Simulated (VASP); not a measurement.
A run of VASP 6.6.1:

Contents of POSCAR:

```
HfB2
1.0
    3.1132700000      0.0117400000      0.0271500000
   -1.5464600000      2.7531700000     -0.0135300000
    0.0300800000      0.0000600000      3.4456400000
Hf B
1 2
Direct
    0.0136900000      0.0382300000      0.0214300000
    0.3287500000      0.6857600000      0.4970000000
    0.6644900000      0.3069900000      0.4705400000
```

File INCAR.step1:

```
SYSTEM = HfB2
  PREC = Accurate
  ENCUT = 520
  ISMEAR = -1
  SIGMA = 0.1
  LREAL = .False.
  LASPH = .True.
  NELM = 80
  NBANDS = 15
  GGA = PE
  ALGO = Normal
  EDIFF = 1E-4
  LWAVE = .True.
  LCHARG = .False.
```

Contents of INCAR.step2:

```
SYSTEM = HfB2
  PREC = Accurate
  ENCUT = 520
  EDIFF = 1E-6
  ISMEAR = -1
  SIGMA = 0.1
  LREAL = .False.
  LASPH = .True.
  NELM = 80
  ALGO = Normal
  ISIF = 2
  LWAVE = .False.
  LCHARG = .True.
  METAGGA = R2SCAN
  LMIXTAU = .True.
  LELF = .True.
  LVHAR = .True.
  NBANDS = 15
  ISTART = 1
```

File KPOINTS:

```
Automatic mesh
0
Gamma
  7 7 6
  0 0 0
```

Potentials or basis: VASP PAW PBE potentials, release 64 (Hf_pv, B).

Launch:

```console
$ cat potpaw_PBE.64/Hf_pv/POTCAR potpaw_PBE.64/B/POTCAR > POTCAR
$ cp INCAR.step1 INCAR
$ mpirun -np 1 vasp_std > vasp.out
$ cp INCAR.step2 INCAR
$ mpirun -np 1 vasp_std > vasp.out
```

Hardware: 1 thread of AMD EPYC 7R13 Processor (Zen 3), on a shared host.

Task: How long does it take, and how much memory?

Result: Run time: 3.4 min on 1 thread of AMD EPYC 7R13 Processor (Zen 3), on a shared host, peak memory 0.17 GiB. Counts: k points 148.
